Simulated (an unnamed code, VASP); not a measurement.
# Two plane-wave programs on SiC

```
CELL_PARAMETERS angstrom
3.09695 0.00000 0.00000
0.00000 4.37974 0.00000
0.00000 0.00000 32.58167
ATOMIC_POSITIONS crystal
Si 0.00000 0.04544 0.22262
Si 0.50000 0.49597 0.26072
Si 0.00000 0.99936 0.31027
Si 0.50000 0.49662 0.35734
Si 0.00000 0.99751 0.40498
Si 0.50000 0.49718 0.45248
Si 0.00000 0.99738 0.50000
Si 0.50000 0.49718 0.54752
Si 0.00000 0.99751 0.59502
Si 0.50000 0.49662 0.64266
Si 0.00000 0.99936 0.68973
Si 0.50000 0.49597 0.73928
Si 0.00000 0.04544 0.77738
C 0.50000 0.23988 0.21518
C 0.00000 0.74034 0.26196
C 0.50000 0.24937 0.30978
C 0.00000 0.74657 0.35745
C 0.50000 0.24731 0.40497
C 0.00000 0.74713 0.45247
C 0.50000 0.24726 0.50000
C 0.00000 0.74713 0.54753
C 0.50000 0.24731 0.59503
C 0.00000 0.74657 0.64255
C 0.50000 0.24937 0.69022
C 0.00000 0.74034 0.73804
C 0.50000 0.23988 0.78482
```

Alike in both runs: functional PBE; k mesh 5 × 4 × 1; occupations gaussian, width 0.03 eV; no spin polarisation.

The unnamed code relaxed the structure, and its values are those at the end. VASP's run is a single point on that final structure, the one shown.

|  | VASP | unnamed code |
| --- | --- | --- |
| version | VASP 6.6.1 | unnamed code |
| potentials or method | VASP PAW PBE potentials, release 64 (Si, C) | scalar-relativistic, plane waves, PAW |
| plane-wave cutoff (eV) | 520 | 420 |
| valence electrons in the cell | 104 | 104 |

```tsv
	VASP	unnamed code	unnamed code less VASP
gap on the k mesh at the Fermi level (eV)	0.95	0.95	+0.008
least direct gap on the mesh (eV)	1.45	1.45	+0.003
rms of the force components (eV/Å)	0.011	0.010	-0.0005
```

The functional is the same, so the differences come from potentials, cutoffs and numerics. The unnamed code's warnings: vacuum density over bound.

Run times:

- unnamed code: 9 s of wall time on 1 NVIDIA H100 GPU, with 2 threads of an AMD EPYC 7R13 (Zen 3).

Each run was timed once on a shared host, so it is rough. The unnamed code's time covers its whole relaxation, of 5 steps. The unnamed code was a development build. These times show the scale of the cost.
